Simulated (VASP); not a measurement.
Tl, 2 atoms in the cell. Symmetry: P6_3/mmc, No. 194, hexagonal system. The conventional cell has a = 3.539 Å, b = 3.539 Å, c = 5.562 Å, α = 90.00°, β = 90.00°, γ = 120.00°. Tl (site symmetry -6m2) has 12 Tl at 3.45 to 3.54 Å within 4.5 Å. 

```yaml
Program: VASP 6.6.1
Task: single point
Functional: r2SCAN
Potentials_or_basis: VASP PAW PBE potentials, release 64 (Tl_d)
Cutoff: 520 eV
k_mesh: 10 × 10 × 6
Occupations: fermi-dirac, width 0.3 eV
Spin: no spin polarisation
Dipole_correction: no
Further_INCAR_settings: ALGO = Normal; EDIFF = 1e-06; NBANDS = 20
```

Potentials or basis: VASP PAW PBE potentials, release 64 (Tl_d).

The run is started by

```bash
$ cat potpaw_PBE.64/Tl_d/POTCAR > POTCAR
$ cp INCAR.step1 INCAR
$ mpirun -np 1 vasp_std > vasp.out
$ cp INCAR.step2 INCAR
$ mpirun -np 1 vasp_std > vasp.out
```

Hardware: 1 thread of Intel Xeon 8481C (shared host).

Task: Estimate the wall time of this run.

Result: Wall time 2.4 min on 1 thread of Intel Xeon 8481C, with other jobs on the host, peak memory 0.21 GiB. Counts: k points 56.
